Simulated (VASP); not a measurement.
# Sn16HO32 (a cell with a defect) in VASP: a series of runs, part 3 of 4

VASP 6.6.1.

### Step 4. Single point, PBE, collinear spin

Input file INCAR:

```
  PREC = Accurate
  ENCUT = 520
  EDIFF = 1E-7
  ISMEAR = 0
  SIGMA = 0.05
  LREAL = Auto
  LASPH = True
  NELM = 150
  ALGO = Normal
  ISIF = 2
  LWAVE = False
  LCHARG = False
  ISPIN = 2
  MAGMOM = 0 0 0 0 0.2 0 0 0 0 0 0 0 0 0 0 0 0.2 0 0 0 0.2 0 0 0 0 0 0 0 0 0 0 0 0 0 0 0 0.2 0 0 0 0 0 0 0 0 0 0 0 0.2
  LORBIT = 11
  GGA = PE
  NBANDS = 242
  LUSENCCL = False
```

Input file KPOINTS:

```
regular mesh
0
Gamma
  2 2 1
```

Input file POSCAR:

```
Sn16HO32
1.0
   -4.7880040000     -4.8665820000      3.2408980000
   -4.7880040000      4.8665820000      3.2408980000
   -9.5760080000      0.0000000000     -6.4817960000
Sn O H
16 32 1
Direct
    0.7486844423      0.2478729904      0.7482059946
   -0.0021355067      0.5013899753      0.4992534914
    0.2512995581      0.7469474357      0.7488413528
    0.2492325665      0.7522088406      0.2494343028
    0.4980293577     -0.0141026252     -0.0088229257
    0.5001204618     -0.0012049318      0.4993366553
    0.7566384399      0.2515296277      0.2529770085
   -0.0007990857      0.4987833238     -0.0019508595
   -0.0034513765     -0.0008252077     -0.0027597076
    0.2470638583      0.2486776068      0.7479559755
    0.5024951229      0.5052663372     -0.0026713577
    0.4986449527      0.5000683663      0.4993521236
    0.7487284292      0.7508099363      0.2483235774
    0.7541068216      0.7445185594      0.7448730676
    0.0006569678     -0.0019682071      0.5008730995
    0.2438915883      0.2557116332      0.2584926663
    0.7657194789      0.0735736251      0.9221053758
    0.0177074372      0.3273856736      0.6727974501
    0.2725848772      0.5681182894      0.9235243818
    0.2697957937      0.5746022401      0.4208819419
    0.5200391430      0.8234301999      0.1681941670
    0.5212462884      0.8238426446      0.6720302955
    0.7718930211      0.0741559132      0.4234657241
    0.0281289367      0.3229888238      0.1705706072
    0.8260641490      0.0172037620      0.6729220597
    0.0708618653      0.2701317141      0.4270518492
    0.3257757042      0.5182637182      0.6725860600
    0.3272165730      0.5184886792      0.1705886088
    0.5809510111      0.7666016815      0.9167322117
    0.5750070117      0.7712776175      0.4209197060
    0.8114195103      0.0276740220      0.1680298818
    0.0753223961      0.2677345437      0.9225226321
    0.6739869386      0.4759807065      0.8261999582
    0.9250003185      0.7293534945      0.5733330078
    0.1741027392      0.9761712039      0.8260411304
    0.1734041262      0.9828387600      0.3259505984
    0.4529752576      0.2097591931      0.0852014052
    0.4224569663      0.2285080332      0.5752800044
    0.6748686719      0.4804793507      0.3260508575
    0.9227624910      0.7289962767      0.0753318914
    0.4753628946      0.1749759202      0.8269915907
    0.7281605495      0.4239395429      0.5759608894
    0.9809563659      0.6707052646      0.8247865867
    0.9799448410      0.6742505948      0.3238296217
    0.2267179188      0.9251736410      0.0751898889
    0.2301954601      0.9212545793      0.5756761133
    0.4816103957      0.1748652370      0.3249403887
    0.7294689597      0.4210424390      0.0774150538
    0.5641968164      0.1631591521      0.1190387134
```

Potentials or basis: VASP PAW PBE potentials, release 64 (Sn_d, O, H).

Started as:

```sh
$ cat potpaw_PBE.64/Sn_d/POTCAR potpaw_PBE.64/O/POTCAR potpaw_PBE.64/H/POTCAR > POTCAR
$ mpirun -np 1 vasp_std > vasp.out
```

OUTCAR:

```text
PREC = Accurate
   ENCUT = 520
   EDIFF = 1E-7
   ISMEAR = 0
   LREAL = Auto
   LASPH = True
   NELM = 150
   ISIF = 2
   ISPIN = 2
   LORBIT = 11
   GGA = PE

 ion  position               nearest neighbor table
   1  0.749  0.248  0.748-  42 2.09  25 2.09  18 2.09  33 2.09  17 2.09  41 2.11   5 3.24   2 3.24
                            14 3.75  15 3.76   9 3.76
   2  0.998  0.501  0.499-  34 2.06  26 2.07  42 2.09  18 2.09  20 2.10  44 2.10   1 3.24   4 3.25
                            16 3.67  14 3.70
   3  0.251  0.747  0.749-  27 2.08  22 2.09  43 2.09  35 2.09  46 2.09  19 2.12   8 3.24   6 3.24
                            12 3.76
   4  0.249  0.752  0.249-  20 2.08  44 2.09  21 2.09  36 2.10  45 2.10  28 2.13   5 3.24   2 3.25
                            16 3.73
   5  0.498  0.986  0.991-  29 2.01  41 2.06  45 2.07  17 2.10  21 2.10  37 2.19   1 3.24   4 3.24
                            11 3.61  14 3.71  10 3.74   9 3.76
   6  0.500  0.999  0.499-  38 2.09  30 2.09  22 2.09  46 2.09  23 2.10  47 2.10   3 3.24   7 3.25
                            16 3.74
   7  0.757  0.252  0.253-  39 2.06  23 2.07  24 2.09  31 2.11  48 2.11  47 2.12   8 3.24   6 3.25
                            16 3.71  15 3.74  13 3.75  12 3.75
   8  0.999  0.499  0.998-  43 2.08  48 2.09  32 2.09  19 2.09  40 2.10  24 2.11   3 3.24   7 3.24
                            11 3.75
   9  0.997  0.999  0.997-  32 2.08  40 2.09  35 2.09  17 2.09  45 2.10  31 2.11  13 3.24  10 3.24
[... 20 lines left out ...]
  22  0.521  0.824  0.672-  14 2.09   3 2.09   6 2.09
[... 12 lines left out ...]
  35  0.174  0.976  0.826-   9 2.09   3 2.09  10 2.10
  36  0.173  0.983  0.326-  16 2.09  15 2.09   4 2.10
  37  0.453  0.210  0.085-  49 1.00   5 2.19  11 2.22  16 2.25
  38  0.422  0.229  0.575-   6 2.09  10 2.09  12 2.10
  39  0.675  0.480  0.326-   7 2.06  13 2.09  12 2.10
  40  0.923  0.729  0.075-   9 2.09  13 2.09   8 2.10
  41  0.475  0.175  0.827-   5 2.06  10 2.10   1 2.11
  42  0.728  0.424  0.576-   1 2.09  12 2.09   2 2.09
  43  0.981  0.671  0.825-   8 2.08   3 2.09  14 2.09
  44  0.980  0.674  0.324-   4 2.09  13 2.09   2 2.10
  45  0.227  0.925  0.075-   5 2.07   4 2.10   9 2.10
  46  0.230  0.921  0.576-  15 2.08   6 2.09   3 2.09
  47  0.482  0.175  0.325-  16 2.08   6 2.10   7 2.12
  48  0.729  0.421  0.077-   8 2.09  11 2.10   7 2.11
  49  0.564  0.163  0.119-  37 1.00

  LATTYP: Found a base centered monoclinic cell.
 ALAT       =    11.5634600618
 B/A-ratio  =     0.8417172670
 C/A-ratio  =     1.0000000000
 COS(beta)  =    -0.3715870834

  Lattice vectors:

 A1 = (   4.7880040000,   4.8665820000,  -3.2408980000)
 A2 = (   4.7880040000,  -4.8665820000,  -3.2408980000)
 A3 = (  -9.5760080000,   0.0000000000,  -6.4817960000)

Analysis of symmetry for initial positions (statically):
=====================================================================
 Subroutine PRICEL returns:
 Original cell was already a primitive cell.

 Routine SETGRP: Setting up the symmetry group for a
 base centered monoclinic supercell.

 Subroutine GETGRP returns: Found  1 space group operations
 (whereof  1 operations were pure point group operations)
 out of a pool of  4 trial point group operations.

The static configuration has the point symmetry C_1 .

Analysis of symmetry for dynamics (positions and initial velocities):
=====================================================================
 Subroutine PRICEL returns:
 Original cell was already a primitive cell.

 Routine SETGRP: Setting up the symmetry group for a
 base centered monoclinic supercell.

 Subroutine GETGRP returns: Found  1 space group operations
 (whereof  1 operations were pure point group operations)
[... 204 lines left out ...]
   ISMEAR =     0;   SIGMA  =   0.05  broadening in eV -4-tet -1-fermi 0-gaus
   EFERMI_NEDOS =   21; number of points for ismear=-14 and -15
   IALGO  =     38    algorithm
   IMIX   =      4    mixing-type and parameters
     AMIX     =   0.40;   BMIX     =  1.00
     AMIX_MAG =   1.60;   BMIX_MAG =  1.00
  volume/ion in A,a.u.               =      12.33        83.20
  Fermi-wavevector in a.u.,A,eV,Ry     =   1.446801  2.734058 28.480177  2.093234
  Thomas-Fermi vector in A             =   2.564829
   LORBIT       =     11    0 simple, 1 ext, 2 COOP (PROOUT), +10 PAW based schemes
   GGA     = PE    functional components
   LHFCALC =     F    Hartree Fock is set to
   AEXX    =    0.0000 exact exchange contribution
   IVDW    =     0    specifies the selected vdW correction
   LEPSILON=     F    determine dielectric tensor
   LRPA    =     F    only Hartree local field effects (RPA)
 spin polarized calculation
 Gauss-broadening in eV      SIGMA  =   0.05
  energy-cutoff  :      520.00
  volume of cell :      604.13
 maximum number of plane-waves:     16280
   NGX = 29   NGY = 29   NGZ = 43

 number of electron     416.9999957 magnetization       0.0000064

 Free energy of the ion-electron system (eV)
  ---------------------------------------------------
  ext. energy  EPLUGINS =         0.00000000
  ---------------------------------------------------
  free energy    TOTEN  =      -301.63925101 eV

  energy without entropy =     -301.62139666  energy(sigma->0) =     -301.63032383

 E-fermi :   8.2291     XC(G=0): -10.9977

 val. band max:        8.2227230917   @ k =   0.0000   0.5000   0.0000
 cond. band min:       8.2516399475   @ k =   0.5000   0.0000   0.0000
 fundamental gap:      0.0289168558
 Fermi energy:         8.2290937128

 spin component 1

 k-point     1 :       0.0000    0.0000    0.0000
  band No.  band energies     occupation
      1     -15.6940      1.00000
      2     -15.4106      1.00000
      3     -15.3607      1.00000
      4     -15.3491      1.00000
      5     -15.3011      1.00000
      6     -15.2772      1.00000
[... 881 lines left out ...]
    219      10.3158      0.00000
    220      10.3288      0.00000
 Fermi energy:         8.2290937128

 spin component 2

 k-point     1 :       0.0000    0.0000    0.0000
  band No.  band energies     occupation
      1     -15.6940      1.00000
      2     -15.4106      1.00000
      3     -15.3607      1.00000
      4     -15.3492      1.00000
      5     -15.3011      1.00000
      6     -15.2772      1.00000
[... 881 lines left out ...]
    219      10.3158      0.00000
    220      10.3288      0.00000
 [bands above 220 left out]

------------------------ aborting loop because EDIFF is reached ----------------------------------------

  FORCE on cell =-STRESS in cart. coord.  units (eV):
  Direction    XX          YY          ZZ          XY          YZ          ZX
  --------------------------------------------------------------------------------------
  -------------------------------------------------------------------------------------
  Total       15.5681699      8.3118401     14.9671017     -4.2368335      0.0214593      0.3053825
  in kB       41.2870873     22.0431605     39.6930427    -11.2361642      0.0569104      0.8098803
  external PRESSURE =      34.3410969 kB  Pullay stress =       0.0000000 kB

 VOLUME and BASIS-vectors are now :
 -----------------------------------------------------------------------------
  energy-cutoff  :      520.00
  volume of cell :      604.13
      direct lattice vectors                 reciprocal lattice vectors
    -4.788004000 -4.866582000  3.240898000    -0.052213824 -0.102741513  0.077139114
    -4.788004000  4.866582000  3.240898000    -0.052213824  0.102741513  0.077139114
    -9.576008000  0.000000000 -6.481796000    -0.052213824  0.000000000 -0.077139114

 POSITION                                       TOTAL-FORCE (eV/Angst)
 -----------------------------------------------------------------------------------
    -11.93635     -2.43724     -1.61998         0.003204     -0.001670     -0.002478
    -11.95929     -2.41613      1.62287        -0.002115      0.005416     -0.006565
    -11.95052      2.41211     -1.61862        -0.011826     -0.008618     -0.003851
     -7.18349      2.44778      1.62879        -0.002960      0.004006     -0.003837
    -16.59657      2.37425     -1.61535        -0.005099      0.003324      0.011197
    -11.95847      2.42684      1.62123        -0.003417      0.001529     -0.005415
[... 41 lines left out ...]
     -6.24998     -1.50098      3.22690         0.010199      0.003652     -0.014499
     -4.62250     -1.95168      1.58570        -0.062809     -0.084645     -0.001971
 -----------------------------------------------------------------------------------
    total drift:                               -0.039779     -0.013978     -0.041971

  FREE ENERGIE OF THE ION-ELECTRON SYSTEM (eV)
  ---------------------------------------------------
  free  energy   TOTEN  =      -301.6392510051 eV

  energy  without entropy=     -301.6213966635  energy(sigma->0) =     -301.63032383

 total charge

# of ion       s       p       d       tot
------------------------------------------
    1        0.899   1.019  10.325  12.243
    2        0.898   1.030  10.334  12.262
    3        0.899   1.016  10.322  12.237
    4        0.902   1.010  10.317  12.228
    5        0.910   1.050  10.338  12.299
    6        0.898   1.019  10.324  12.241
[... 41 lines left out ...]
   48        1.567   3.470   0.000   5.038
   49        0.581   0.118   0.000   0.699
--------------------------------------------------
tot         65.132 127.886 165.209 358.226

 magnetization (x)

# of ion       s       p       d       tot
------------------------------------------
    1       -0.000  -0.000  -0.000  -0.000
    2        0.000   0.000   0.000   0.000
    3        0.000   0.000   0.000   0.000
    4       -0.000   0.000  -0.000   0.000
    5       -0.000  -0.000  -0.000  -0.000
    6       -0.000  -0.000  -0.000  -0.000
[... 41 lines left out ...]
   48        0.000  -0.000   0.000  -0.000
   49        0.000   0.000   0.000   0.000
--------------------------------------------------
tot          0.000  -0.000   0.000  -0.000
```

It took 6.4 min on 1 × NVIDIA H100 80GB with 1 thread of AMD EPYC 7R13 (Zen 3), shared host; peak memory 2 GiB.

What came out:

```
Free energy                                           : -301.6393 eV
Pressure                                              : 3.4 GPa
Largest force                                         : 0.105 eV/Å
Net moment                                            : 0.00 μB per cell
Valence electrons inside the program's atomic spheres : Sn 12.24, 12.26, 12.23, 12.30, 12.25, 12.27 (each value once); O 5.04, 5.05, 5.06, 5.08, 5.03, 5.13 (each value once); H 0.70
```

Forces in eV/Å, atoms in the order of the input:
```
Sn   0.003 -0.002 -0.002
Sn  -0.002  0.005 -0.007
Sn  -0.012 -0.009 -0.004
Sn  -0.003  0.004 -0.004
Sn  -0.005  0.003  0.011
Sn  -0.003  0.002 -0.005
Sn  -0.003 -0.004 -0.001
Sn   0.017 -0.005  0.004
Sn   0.010 -0.001  0.010
Sn  -0.002  0.000 -0.004
Sn   0.008  0.000 -0.002
Sn  -0.002  0.000 -0.006
Sn  -0.013  0.001 -0.004
Sn  -0.002 -0.002 -0.019
Sn  -0.006 -0.004  0.001
Sn   0.003 -0.013  0.009
O   -0.017 -0.005 -0.008
O   -0.006 -0.016  0.001
O    0.000  0.001 -0.003
O   -0.002 -0.013 -0.002
O   -0.015 -0.008  0.000
O   -0.003 -0.010 -0.001
O   -0.010 -0.013 -0.007
O   -0.002 -0.010  0.009
O   -0.007  0.020 -0.002
O   -0.015  0.019 -0.022
O   -0.006  0.012 -0.004
O   -0.014  0.017  0.000
O    0.002  0.000  0.019
O   -0.009  0.015  0.006
O   -0.005  0.015  0.007
O   -0.006  0.010 -0.009
O    0.013 -0.015  0.005
O    0.010 -0.010  0.012
O    0.006 -0.012  0.005
O    0.012 -0.018  0.001
O    0.047  0.064 -0.002
O    0.016 -0.013  0.006
O    0.001 -0.006  0.002
O    0.006 -0.008 -0.002
O    0.007  0.017  0.008
O    0.013  0.014  0.005
O    0.012  0.010  0.004
O    0.010  0.014  0.004
O    0.009  0.017 -0.009
O    0.008  0.012  0.008
O    0.005  0.005  0.011
O    0.010  0.004 -0.014
H   -0.063 -0.085 -0.002
```

Levels at points of the mesh, in eV from the Fermi level:
Spin up:
```tsv
k point	band 204	band 205	band 206	band 207	band 208	band 209	band 210	band 211	band 212	band 213
(0.00, 0.00, 0.00)	-3.31	-3.29	-3.15	-3.11	-2.67	-2.03	1.00	1.04	1.51	1.62
(0.50, 0.00, 0.00)	-3.32	-3.24	-3.19	-2.98	-2.95	0.02	0.06	1.07	1.09	1.76
(0.00, 0.50, 0.00)	-3.33	-3.19	-3.18	-2.97	-2.94	-0.01	0.04	1.01	1.06	2.03
(0.50, 0.50, 0.00)	-3.28	-3.20	-3.19	-3.13	-3.10	0.93	1.01	1.11	1.20	1.24
```
Spin down:
```
           k point  band 204  band 205  band 206  band 207  band 208  band 209  band 210  band 211  band 212  band 213
(0.00, 0.00, 0.00)     -3.31     -3.29     -3.15     -3.11     -2.67     -2.03      1.00      1.04      1.51      1.62
(0.50, 0.00, 0.00)     -3.32     -3.24     -3.19     -2.98     -2.95      0.02      0.06      1.07      1.09      1.76
(0.00, 0.50, 0.00)     -3.33     -3.19     -3.18     -2.97     -2.94     -0.01      0.04      1.01      1.06      2.03
(0.50, 0.50, 0.00)     -3.28     -3.20     -3.19     -3.13     -3.10      0.93      1.01      1.11      1.20      1.24
```

Caveat: the k points lie up to 0.59 Å⁻¹ apart; spin-orbit coupling is left out, which moves the levels of the heavy elements.

[end of part 3 of 4]
